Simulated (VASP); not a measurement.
# LaSiPt in VASP: a series of runs

Runs on LaSiPt. Level: PBEsol. Tasks: single point.

Program: VASP 6.6.1. These are calculated values, not measurements. Logs are shortened: lines on timing, memory, paths and dates and some standing lists are left out, and cuts for length are marked.

## 1. The cell of the first run

The cell holds a disordered packing, 12 atoms: a = 5.943 Å, b = 7.224 Å, c = 5.987 Å, α = 83.21°, β = 84.52°, γ = 77.59°.

## 2. Single point, PBEsol

Contents of INCAR:

```
  PREC = Accurate
  ENCUT = 520
  EDIFF = 1E-6
  ISMEAR = 1
  SIGMA = 0.15
  LREAL = F
  LASPH = T
  NELM = 100
  ALGO = Normal
  ISIF = 2
  LWAVE = F
  LCHARG = F
  GGA = PS
  NBANDS = 62
```

Contents of KPOINTS:

```
regular mesh
0
Gamma
  3 2 3
```

Contents of POSCAR:

```
LaSiPt
1.0
    5.9196870000      0.4467160000      0.2713180000
    0.9915210000      7.1271390000      0.6351550000
    0.2886730000      0.1445690000      5.9781940000
Pt La Si
4 4 4
Direct
    0.2304950331      0.6434187028      0.1632414308
    0.4040676704      0.1135311226      0.7579731115
    0.4388509854      0.3211771466      0.0548601397
    0.8448997801      0.8665819814      0.1860323708
    0.7900787701      0.7835397061      0.6831116966
    0.9249177510      0.2905599029      0.8819015560
    0.4861547495      0.4825167069      0.5675439048
    0.1357322958      0.0973067182      0.3801555347
    0.6673075289      0.5763303887      0.1266817918
    0.4652085176      0.8842632706      0.0747440310
    1.0121104584      0.4755725672      0.4405527691
    0.1735839352      0.8731412704      0.8443585990
```

Potentials or basis: VASP PAW PBE potentials, release 64 (Pt, La, Si).

Launch:

```bash
$ cat potpaw_PBE.64/Pt/POTCAR potpaw_PBE.64/La/POTCAR potpaw_PBE.64/Si/POTCAR > POTCAR
$ mpirun -np 1 vasp_std > vasp.out
```

OUTCAR:

```text
PREC = Accurate
   ENCUT = 520
   EDIFF = 1E-6
   ISMEAR = 1
   LREAL = F
   LASPH = T
   NELM = 100
   ISIF = 2
   GGA = PS

 ion  position               nearest neighbor table
   1  0.230  0.643  0.163-  12 2.38  11 2.39  10 2.44   4 2.50   3 2.52   9 2.53   7 2.97   8 3.58

   2  0.404  0.114  0.758-  10 2.37  12 2.42   3 2.51   7 2.89   8 2.92   6 2.92   5 2.98
   3  0.439  0.321  0.055-   2 2.51   1 2.52   9 2.61   6 2.95   7 3.02   8 3.08  10 3.11   6 3.38
                             7 3.47
   4  0.845  0.867  0.186-  10 2.39   1 2.50   9 2.61  12 2.69   5 2.97   8 3.03  11 3.06   5 3.20
                             6 3.47
   5  0.790  0.784  0.683-  12 2.78  11 2.82  10 2.95   4 2.97   2 2.98   9 3.00   4 3.20   7 3.28
                             6 3.56   8 3.60
   6  0.925  0.291  0.882-   9 2.77  11 2.87   2 2.92   3 2.95  12 3.08   7 3.32   8 3.38   3 3.38
                             8 3.47   4 3.47   5 3.56
   7  0.486  0.483  0.568-   9 2.82   2 2.89   1 2.97  11 3.00   3 3.02  11 3.14   5 3.28   6 3.32
                             3 3.47
   8  0.136  0.097  0.380-  11 2.73  10 2.87   2 2.92   4 3.03  12 3.05   3 3.08   6 3.38   6 3.47
                             1 3.58   5 3.60
   9  0.667  0.576  0.127-  10 2.29   1 2.53   3 2.61   4 2.61   6 2.77   7 2.82  11 2.83   5 3.00

  10  0.465  0.884  0.075-   9 2.29  12 2.34   2 2.37   4 2.39   1 2.44   8 2.87   5 2.95   3 3.11

  11  0.012  0.476  0.441-   1 2.39   8 2.73   5 2.82   9 2.83   6 2.87   7 3.00   4 3.06   7 3.14

  12  0.174  0.873  0.844-  10 2.34   1 2.38   2 2.42   4 2.69   5 2.78   8 3.05   6 3.08

  LATTYP: Found a triclinic cell.
 ALAT       =    17.8579113755
 B/A-ratio  =     0.7006271519
 C/A-ratio  =     1.2253267784
 COS(alpha) =     0.0098703925
 COS(beta)  =     0.5420919863
 COS(gamma) =     0.8440890815

  Lattice vectors:

 A1 = (   9.5676590000, -13.5054150000,  -6.7058680000)
 A2 = (  10.8478530000,  -6.2337070000,  -0.0925190000)
 A3 = (  -8.4800750000, -14.9901320000, -13.4980160000)

Analysis of symmetry for initial positions (statically):
=====================================================================
 Subroutine PRICEL returns:
 Original cell was already a primitive cell.

 Routine SETGRP: Setting up the symmetry group for a
 triclinic supercell.

 Subroutine GETGRP returns: Found  1 space group operations
 (whereof  1 operations were pure point group operations)
 out of a pool of  2 trial point group operations.

The static configuration has the point symmetry C_1 .

Analysis of symmetry for dynamics (positions and initial velocities):
=====================================================================
 Subroutine PRICEL returns:
 Original cell was already a primitive cell.

 Routine SETGRP: Setting up the symmetry group for a
 triclinic supercell.

 Subroutine GETGRP returns: Found  1 space group operations
 (whereof  1 operations were pure point group operations)
 out of a pool of  2 trial point group operations.

The dynamic configuration has the point symmetry C_1 .

 Subroutine INISYM returns: Found  1 space group operations
 (whereof  1 operations are pure point group operations),
 and found     1 'primitive' translations

----------------------------------------------------------------------------------------

                                     Primitive cell

  volume of cell :     248.5937

  direct lattice vectors                    reciprocal lattice vectors
     5.919687000  0.446716000  0.271318000     0.171024434 -0.023106591 -0.007699590
     0.991521000  7.127139000  0.635155000    -0.010584865  0.142041878 -0.002923841
     0.288673000  0.144569000  5.978194000    -0.006637285 -0.014042598  0.167934686

  length of vectors
     5.942715105  7.223755678  5.986905361     0.172749979  0.142465727  0.168651436

  position of ions in fractional coordinates (direct lattice)
     0.230495033  0.643418703  0.163241431
     0.404067670  0.113531123  0.757973112
     0.438850985  0.321177147  0.054860140
     0.844899780  0.866581981  0.186032371
     0.790078770  0.783539706  0.683111697
     0.924917751  0.290559903  0.881901556
     0.486154750  0.482516707  0.567543905
     0.135732296  0.097306718  0.380155535
     0.667307529  0.576330389  0.126681792
     0.465208518  0.884263271  0.074744031
     0.012110458  0.475572567  0.440552769
[... 30 lines left out ...]
    -0.002212428 -0.004680866  0.055978229     0.000000000  0.000000000  0.333333333

  Length of vectors
     0.057583326  0.071232863  0.056217145

  Shift w.r.t. Gamma in fractional coordinates (k-lattice)
     0.000000000  0.000000000  0.000000000

 Subroutine IBZKPT returns following result:
 ===========================================

 Found     10 irreducible k-points:

 Following reciprocal coordinates:
            Coordinates               Weight
  0.000000  0.000000  0.000000      1.000000
  0.333333 -0.000000  0.000000      2.000000
  0.000000  0.500000  0.000000      1.000000
  0.333333  0.500000  0.000000      2.000000
 -0.000000 -0.000000  0.333333      2.000000
  0.333333 -0.000000  0.333333      2.000000
 -0.333333 -0.000000  0.333333      2.000000
 -0.000000  0.500000  0.333333      2.000000
  0.333333  0.500000  0.333333      2.000000
 -0.333333  0.500000  0.333333      2.000000
   k-points           NKPTS =     10   k-points in BZ     NKDIM =     10   number of bands    NBANDS=     62
   number of dos      NEDOS =    301   number of ions     NIONS =     12
   total plane-waves  NPLWV = 124416
   dimension x,y,z NGX =    48 NGY =   54 NGZ =   48
   dimension x,y,z NGXF=    96 NGYF=  108 NGZF=   96
   ions per type =               4   4   4
   NGX,Y,Z   is equivalent  to a cutoff of  13.43, 12.43, 13.33 a.u.
   NGXF,Y,Z  is equivalent  to a cutoff of  26.86, 24.85, 26.66 a.u.
 SYSTEM =  unknown system
   PREC   = accura    normal or accurate (medium, high low for compatibility)
   ISTART =      0    job   : 0-new  1-cont  2-samecut
   ICHARG =      2    charge: 1-file 2-atom 10-const
   ISPIN  =      1    spin polarized calculation?
   LNONCOLLINEAR =      F non collinear calculations
   LSORBIT =      F    spin-orbit coupling
   LASPH  =      T    aspherical Exc in radial PAW
   ENCUT  =  520.0 eV  38.22 Ry    6.18 a.u.  11.05 13.43 11.13*2*pi/ulx,y,z
   NELM   =    100;   NELMIN=  2; NELMDL= -5     # of ELM steps
   EDIFF  = 0.1E-05   stopping-criterion for ELM
   LREAL  =      F    real-space projection
   EDIFFG = 0.1E-04   stopping-criterion for IOM
   NSW    =      0    number of steps for IOM
   IBRION =     -1    ionic relax: 0-MD 1-quasi-New 2-CG
   NFREE  =      0    steps in history (QN), initial steepest desc. (CG)
   ISIF   =      2    stress and relaxation
   ISYM   =      2    0-nonsym 1-usesym 2-fastsym
   POTIM  = 0.5000    time-step for ionic-motion
   TEBEG  =    0.0;   TEEND  =   0.0 temperature during run
   PSTRESS=    0.0 pullay stress
   NELECT =     100.0000    total number of electrons
   NUPDOWN=      -1.0000    fix difference up-down
   EMIN   =  10.00;   EMAX   =-10.00  energy-range for DOS
   EFERMI =   0.00;   METHOD = LEGACY
   ISMEAR =     1;   SIGMA  =   0.15  broadening in eV -4-tet -1-fermi 0-gaus
   EFERMI_NEDOS =   21; number of points for ismear=-14 and -15
   IALGO  =     38    algorithm
   IMIX   =      4    mixing-type and parameters
     AMIX     =   0.40;   BMIX     =  1.00
     AMIX_MAG =   1.60;   BMIX_MAG =  1.00
  volume/ion in A,a.u.               =      20.72       139.80
  Fermi-wavevector in a.u.,A,eV,Ry     =   1.208495  2.283724 19.870761  1.460460
  Thomas-Fermi vector in A             =   2.344101
   LORBIT       =      0    0 simple, 1 ext, 2 COOP (PROOUT), +10 PAW based schemes
   GGA     = PS    functional components
   LHFCALC =     F    Hartree Fock is set to
   AEXX    =    0.0000 exact exchange contribution
   IVDW    =     0    specifies the selected vdW correction
   LEPSILON=     F    determine dielectric tensor
   LRPA    =     F    only Hartree local field effects (RPA)
 non-spin polarized calculation
 Methfessel and Paxton  Order N= 1 SIGMA  =   0.15
  energy-cutoff  :      520.00
  volume of cell :      248.59
 maximum number of plane-waves:      6710
 NGX is ok and might be reduce to    48
   NGX = 23   NGY = 27   NGZ = 23

 number of electron     100.0000000 magnetization

 number of electron      99.9999998 magnetization

 Free energy of the ion-electron system (eV)
  ---------------------------------------------------
  ext. energy  EPLUGINS =         0.00000000
  ---------------------------------------------------
  free energy    TOTEN  =       -76.71419587 eV

  energy without entropy =      -76.71052759  energy(sigma->0) =      -76.71297311

 E-fermi :   9.5584     XC(G=0): -11.1657

 val. band max:        9.5469746492   @ k =   0.0000   0.0000   0.0000
 cond. band min:       9.5625280888   @ k =   0.3333   0.5000   0.0000
 fundamental gap:      0.0155534395
 Fermi energy:         9.5584387150

 k-point     1 :       0.0000    0.0000    0.0000
  band No.  band energies     occupation
      1     -22.8145      2.00000
      2     -22.6439      2.00000
      3     -22.5446      2.00000
      4     -22.5053      2.00000
      5      -7.4540      2.00000
      6      -7.3520      2.00000
[... 639 lines left out ...]
     61      11.7423     -0.00000
     62      11.8650     -0.00000

------------------------ aborting loop because EDIFF is reached ----------------------------------------

  FORCE on cell =-STRESS in cart. coord.  units (eV):
  Direction    XX          YY          ZZ          XY          YZ          ZX
  --------------------------------------------------------------------------------------
  -------------------------------------------------------------------------------------
  Total       12.7365923     24.4349987     17.7160986     -5.9036469      3.9147224     -1.0772745
  in kB       82.0868749    157.4826795    114.1796125    -38.0487900     25.2302436     -6.9429953
  external PRESSURE =     117.9163890 kB  Pullay stress =       0.0000000 kB

 VOLUME and BASIS-vectors are now :
 -----------------------------------------------------------------------------
  energy-cutoff  :      520.00
  volume of cell :      248.59
      direct lattice vectors                 reciprocal lattice vectors
     5.919687000  0.446716000  0.271318000     0.171024434 -0.023106591 -0.007699590
     0.991521000  7.127139000  0.635155000    -0.010584865  0.142041878 -0.002923841
     0.288673000  0.144569000  5.978194000    -0.006637285 -0.014042598  0.167934686

 POSITION                                       TOTAL-FORCE (eV/Angst)
 -----------------------------------------------------------------------------------
      2.04955      4.71230      1.44710         0.631043     -0.163041      0.024165
      2.72333      1.09923      4.71305         0.133319     -1.089981     -0.975824
      2.93215      2.49305      0.65103         0.803728     -0.234535      1.203921
      5.91448      6.58058      1.89179        -1.607235      1.083031     -0.241218
      5.65111      6.03609      4.79581        -0.644999      1.436365     -0.500978
      6.01790      2.61153      5.70768         0.256813     -1.032548      0.445000
      3.52014      3.73819      3.83126        -0.464312     -0.006545      1.058781
      1.00972      0.80911      2.37128         0.524008     -1.615594     -0.566347
      4.55827      4.42400      1.30444         0.447294     -0.541198     -0.092808
      3.65223      6.52089      1.13470         0.690503      1.369015      1.279467
      0.67041      3.45857      2.93906        -0.676170      0.719780     -0.958495
      2.13704      6.42261      5.64942        -0.093993      0.075250     -0.675664
 -----------------------------------------------------------------------------------
    total drift:                               -0.000761     -0.000444     -0.000023

  FREE ENERGIE OF THE ION-ELECTRON SYSTEM (eV)
  ---------------------------------------------------
  free  energy   TOTEN  =       -76.7141958702 eV

  energy  without entropy=      -76.7105275878  energy(sigma->0) =      -76.71297311
```

Run time: 2.6 min. Hardware: 1 thread of Intel Xeon 6975P-C (Granite Rapids), shared host; peak memory 0.43 GiB.

What came out:

- Free energy: -76.7142 eV
- Pressure: 11.8 GPa
- Largest force: 1.997 eV/Å
- Band gap on the k mesh: zero (bands 50 and 51 overlap by 0.11 eV)

Forces on the atoms (eV/Å):
```
Pt   0.631 -0.163  0.024
Pt   0.133 -1.090 -0.976
Pt   0.804 -0.235  1.204
Pt  -1.607  1.083 -0.241
La  -0.645  1.436 -0.501
La   0.257 -1.033  0.445
La  -0.464 -0.007  1.059
La   0.524 -1.616 -0.566
Si   0.447 -0.541 -0.093
Si   0.691  1.369  1.279
Si  -0.676  0.720 -0.958
Si  -0.094  0.075 -0.676
```

Caveat: the k points lie up to 0.45 Å⁻¹ apart; the PAW data sets were made with another functional, which shifts forces and pressure a little; spin-orbit coupling is left out, which moves the levels of the heavy elements.

## 3. Single point, PBEsol

This run uses another cell than the first one, of 21.23 Å³/atom.

Contents of INCAR:

```
ALGO = Normal
EDIFF = 1E-6
ENCUT = 520
GGA = PS
ISIF = 2
ISMEAR = 1
LASPH = True
LCHARG = False
LREAL = False
LWAVE = False
NBANDS = 62
NELM = 100
PREC = Accurate
SIGMA = 0.15
```

Contents of KPOINTS:

```
k-points
0
Gamma
  3 2 3
```

Contents of POSCAR:

```
LaSiPt
1.0
    5.9686920000      0.4504140000      0.2735640000
    0.9997290000      7.1861400000      0.6404130000
    0.2910630000      0.1457660000      6.0276830000
Pt La Si
4 4 4
Direct
    0.2304973604      0.6415951200      0.1616454224
    0.4046585069      0.1174314336      0.7536148440
    0.4394698421      0.3184801365      0.0565549072
    0.8469764763      0.8638074781      0.1855814562
    0.7872761064      0.7799059154      0.6836005995
    0.9242008997      0.2870908015      0.8807766141
    0.4859476838      0.4852989327      0.5757878214
    0.1365251902      0.1001706293      0.3779274805
    0.6737220376      0.5697889950      0.1284982347
    0.4703494310      0.8858044086      0.0625148452
    1.0231482441      0.4744759412      0.4422853546
    0.1814990266      0.8657743654      0.8348140142
```

Potentials or basis: VASP PAW PBE potentials, release 64 (Pt, La, Si).

Launch:

```bash
$ cat potpaw_PBE.64/Pt/POTCAR potpaw_PBE.64/La/POTCAR potpaw_PBE.64/Si/POTCAR > POTCAR
$ mpirun -np 1 vasp_std > vasp.out
```

It took 2.6 min on 1 thread of Intel Xeon 6975P-C (Granite Rapids), shared host; peak memory 0.42 GiB.

It converged, with:

| Property | Result |
| --- | --- |
| Free energy | -76.9885 eV |
| Pressure | 8.0 GPa |
| Largest force | 2.114 eV/Å |
| Band gap on the k mesh | zero (bands 50 and 51 overlap by 0.13 eV) |

Forces on the atoms (eV/Å):
```
Pt   1.048  0.102 -0.084
Pt  -0.057 -1.117 -0.848
Pt   0.738 -0.135  1.157
Pt  -1.574  0.877 -0.273
La  -0.282  1.506 -0.630
La   0.373 -1.219  0.281
La  -0.475  0.049  0.590
La   0.591 -1.910 -0.686
Si  -0.037 -0.001  0.117
Si   0.496  0.857  1.587
Si  -0.780  0.802 -0.717
Si  -0.040  0.188 -0.495
```

Stress tensor (GPa, compression positive):
```
 4.26 -3.67 -0.80
-3.67 11.37  2.65
-0.80  2.65  8.41
```

Levels at points of the mesh, in eV from the Fermi level:
```tsv
k point	band 46	band 47	band 48	band 49	band 50	band 51	band 52	band 53	band 54	band 55
(0.00, 0.00, 0.00)	-0.95	-0.86	-0.72	-0.55	-0.36	0.01	0.32	0.84	0.95	1.04
(0.00, 0.50, 0.00)	-1.14	-0.98	-0.57	-0.26	-0.02	0.27	0.39	0.48	0.71	1.04
```

Caveat: the k points lie up to 0.44 Å⁻¹ apart; the PAW data sets were made with another functional, which shifts forces and pressure a little; spin-orbit coupling is left out, which moves the levels of the heavy elements.

## 4. Single point, PBEsol

This run uses another cell than the first one, of 21.82 Å³/atom.

Contents of INCAR:

```
ALGO     = Normal         # electronic algorithm
EDIFF    = 1E-6           # SCF threshold, eV
ENCUT    = 520            # plane-wave cutoff, eV
GGA      = PS             # functional
ISIF     = 2              # what is computed and relaxed
ISMEAR   = 1              # smearing method
LASPH    = True           # aspherical terms in the spheres
LCHARG   = True           # write CHGCAR
LELF     = True           # ELF
LREAL    = False          # projectors in reciprocal space
LVHAR    = True         
LWAVE    = False          # write WAVECAR
NBANDS   = 62             # bands
NELM     = 60             # most SCF steps
PREC     = Accurate       # precision mode
SIGMA    = 0.15           # smearing width, eV
```

KPOINTS is that of step 3.

Contents of POSCAR:

```
LaSiPt
1.0
    6.0227890000      0.4544970000      0.2760430000
    1.0087910000      7.2512710000      0.6462170000
    0.2937010000      0.1470870000      6.0823150000
Pt La Si
4 4 4
Direct
    0.2317200871      0.6406055355      0.1616021375
    0.4052952641      0.1198882328      0.7482745082
    0.4419038759      0.3155396408      0.0581123221
    0.8472243078      0.8621407251      0.1842654758
    0.7843586612      0.7785756817      0.6829092937
    0.9251559080      0.2834901867      0.8809020923
    0.4851024592      0.4857959388      0.5815971826
    0.1379448013      0.1009670051      0.3759161944
    0.6825125955      0.5652019597      0.1310550441
    0.4709587291      0.8884861149      0.0528399644
    1.0278550728      0.4748938698      0.4429202220
    0.1831405177      0.8631633032      0.8274365175
```

Launch:

```bash
$ cat potpaw_PBE.64/Pt/POTCAR potpaw_PBE.64/La/POTCAR potpaw_PBE.64/Si/POTCAR > POTCAR
$ mpirun -np 1 vasp_std > vasp.out
```

Run time: 3.1 min. Hardware: 1 thread of Intel Xeon 6975P-C (Granite Rapids), shared host; peak memory 0.42 GiB.

The run converged. Its results:

```
Free energy            : -77.2144 eV
Pressure               : 4.3 GPa
Largest force          : 2.082 eV/Å
Band gap on the k mesh : zero (bands 50 and 51 overlap by 0.14 eV)
```

Forces in eV/Å, atoms in the order of the input:
```
Pt   1.150  0.227 -0.230
Pt  -0.167 -1.013 -0.611
Pt   0.631  0.010  0.988
Pt  -1.440  0.591 -0.366
La  -0.077  1.466 -0.691
La   0.403 -1.209  0.151
La  -0.518  0.081  0.289
La   0.610 -1.869 -0.686
Si  -0.402  0.395  0.224
Si   0.463  0.470  1.737
Si  -0.762  0.745 -0.629
Si   0.110  0.105 -0.175
```

Stress tensor (GPa, compression positive):
```
 0.59 -3.32 -0.83
-3.32  7.02  2.60
-0.83  2.60  5.20
```

Levels at points of the mesh, in eV from the Fermi level:
```
           k point  band 46  band 47  band 48  band 49  band 50  band 51  band 52  band 53  band 54  band 55
(0.00, 0.00, 0.00)    -0.97    -0.85    -0.70    -0.53    -0.38     0.02     0.30     0.82     0.92     1.01
(0.00, 0.50, 0.00)    -1.14    -0.96    -0.53    -0.24    -0.05     0.28     0.35     0.45     0.68     1.03
```

Caveat: the k points lie up to 0.44 Å⁻¹ apart; the PAW data sets were made with another functional, which shifts forces and pressure a little; spin-orbit coupling is left out, which moves the levels of the heavy elements.

## 5. Overview

| cell | gap on the mesh (eV) | pressure (GPa) | largest force (eV/Å) |
| --- | --- | --- | --- |
| a = 5.943, b = 7.224, c = 5.987 Å, angles 83.2, 84.5, 77.6°, 12 atoms, atomic positions A | none | 11.8 | 2.00 |
| a = 5.992, b = 7.284, c = 6.036 Å, angles 83.2, 84.5, 77.6°, 12 atoms, atomic positions B | none | 8.0 | 2.11 |
| a = 6.046, b = 7.350, c = 6.091 Å, angles 83.2, 84.5, 77.6°, 12 atoms, atomic positions C | none | 4.3 | 2.08 |

Alike in all rows: task single point; level PBEsol; potentials or basis VASP PAW PBE potentials, release 64 (Pt, La, Si); no spin polarisation; k mesh 3 × 2 × 3; cutoff (eV) 520; smearing methfessel-paxton 0.15 eV.

Caveats: all runs use coarse meshes; the PAW data sets were made with another functional, which shifts forces and pressure a little; spin-orbit coupling is left out, which moves the levels of the heavy elements.

Absolute energies hang on the potentials; compare differences alone.
